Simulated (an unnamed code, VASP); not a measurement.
Os, level by level in two programs

```xyz
2
Lattice="2.7157 0.0000 0.0000 -1.3579 2.3519 0.0000 0.0000 0.0000 4.2907" Properties=species:S:1:pos:R:3 pbc="T T T"
Os    1.3579    0.7840    3.2180
Os    0.0000    1.5679    1.0727
```

Single points on this cell with VASP 6.6.1 and the unnamed code. Each row is one pair of runs. Alike in all rows: smearing: fermi-dirac, width 0.05 eV.

```tsv
level	spin	k mesh	VASP's potentials, cutoff	unnamed code's potentials, cutoff	gap on the k mesh at the Fermi level (eV), VASP	gap on the k mesh at the Fermi level (eV), the unnamed code	pressure (GPa), VASP	pressure (GPa), the unnamed code
r2SCAN	off	11 × 11 × 6	VASP PAW PBE potentials, release 64 (Os), 520 eV	unnamed-code PAW, 500 eV	?	none	?	10.2
r2SCAN0	off	6 × 6 × 3	VASP PAW PBE potentials, release 64 (Os), 520 eV	unnamed-code PAW, 500 eV	none	none	1.2	-0.6
r2SCAN+rVV10	off	11 × 11 × 6	VASP PAW PBE potentials, release 64 (Os_sv_GW), 620 eV	unnamed-code PAW, 500 eV	none	none	7.2	7.0
HF	off	6 × 6 × 3	VASP PAW PBE potentials, release 64 (Os), 520 eV	unnamed-code PAW, 420 eV	none	none	5.2	1.3
PBE exchange alone	off	11 × 11 × 6	VASP PAW PBE potentials, release 64 (Os), 520 eV	unnamed-code PAW, 420 eV	none	none	-	-
LDA	non-collinear, zero start, SOC	11 × 11 × 6	VASP PAW LDA potentials, release 64 (Os_sv_GW), 560 eV	unnamed-code PAW, 420 eV	-	-	1.7	0.2
```

Task: Fill in what VASP gave in row 1.

Result: gap on the k mesh at the Fermi level (eV): none; pressure (GPa): 11.6.

VASP's potentials hold 16 valence electrons a cell and the unnamed code's 32 in some rows, so a difference there can come from the potentials and not from the codes.

A gap of «none» marks a metal or a gap that the smearing closes.

The k mesh is coarse in some rows, so the values compare programs but aren't converged.

Wall times: r2SCAN single point in the unnamed code, 2.3 s on 2 threads; r2SCAN0 single point in the unnamed code, 11 s on 2 threads. Between them, the runs used 1 to 2 threads of various AMD EPYC, Arm Neoverse and Intel Xeon processors. The hosts were shared, so the times are rough. The unnamed code was a development build.
